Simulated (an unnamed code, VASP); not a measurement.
**GaN: VASP beside the unnamed code**

File INCAR:

```
PREC = Accurate
ENCUT = 520
EDIFF = 1E-7
ISMEAR = 0
SIGMA = 0.01
LREAL = False
LASPH = True
NELM = 120
ALGO = Normal
ISIF = 2
LWAVE = False
LCHARG = False
IBRION = 2
NSW = 50
EDIFFG = -0.002
GGA_COMPAT = False
NELMIN = 4
```

File KPOINTS:

```
regular mesh
0
Gamma
  8 8 4
```

The input POSCAR:

```
GaN
1.0
    3.1675736402      0.0000000000      0.0000000000
   -1.5837868201      2.7431992407      0.0000000000
    0.0000000000      0.0000000000      5.1640897249
Ga N
2 2
Direct
    0.3333333333      0.6666666667     -0.0007042255
    0.6666666667      0.3333333333      0.4992957745
    0.3333333333      0.6666666667      0.3757042255
    0.6666666667      0.3333333333      0.8757042255
```

Input for the unnamed code:

```yaml
crystal:
  lattice:
    - [3.16757364017, 0.0, 0.0]
    - [-1.58378682008, 2.74319924074, 0.0]
    - [0.0, 0.0, 5.16408972487]
  atoms:
    - { symbol: Ga, position: [0.333333333333, 0.666666666667, -0.000704225452] }
    - { symbol: Ga, position: [0.666666666667, 0.333333333333, 0.499295774548] }
    - { symbol: "N", position: [0.333333333333, 0.666666666667, 0.375704225452] }
    - { symbol: "N", position: [0.666666666667, 0.333333333333, 0.875704225452] }
kpoints:
  mp_grid: { grid: [8, 8, 4] }
scf:
  occupations: { method: fixed }
  convergence: { dr2_threshold: 1.0e-10 }
hamiltonian:
  xc: lda
  pseudopotentials: { kind: paw }
output:
  forces: true
  stress: true
  eigenstates:
    kpoints:
      - [0.0, 0.0, 0.0]
      - [0.0, 0.0, -0.5]
      - [-0.5, 0.0, 0.0]
      - [-0.5, 0.5, 0.0]
      - [0.0, -0.5, 0.0]
      - [-0.5, 0.0, -0.5]
      - [-0.5, 0.5, -0.5]
      - [0.0, -0.5, -0.5]
relax:
  f_tol: 0.002
  max_steps: 30
```

Alike in both runs: task relaxation of the atoms; functional LDA; k mesh 8 × 8 × 4; no spin polarisation.

|  | VASP | unnamed code |
| --- | --- | --- |
| version | VASP 6.6.1 | unnamed code |
| potentials or method | VASP PAW LDA potentials, release 64 (Ga_d, N) | PAW with the unnamed code's default frozen-core files, scalar-relativistic |
| plane-wave cutoff (eV) | 520 | 420 |
| occupations | gaussian, width 0.01 eV | fixed |
| valence electrons in the cell | 36 | 36 |

```csv
,VASP,unnamed code,unnamed code less VASP
"gap on the k mesh at the Fermi level, each at its own relaxed structure (eV)",2.04,2.03,-0.015
```

LDA's correlation is that of Perdew and Zunger in VASP and of Perdew and Wang (1992) in the unnamed code.

Noted on VASP's run: the relaxation stopped at its first step, so nothing moved.

Time and hardware:

- unnamed code: 4.3 s of wall time on 2 threads of an Arm Neoverse V1, started by `dft run input.yaml --threads 2 --pin off --max-ram 6144MiB --backend cpu --events-out ev --progress --plain --runs-dir out`.

Each time is that of a single run on a shared host, so it is rough. The unnamed code's time covers its whole relaxation, of 3 steps. The unnamed code was a development build.
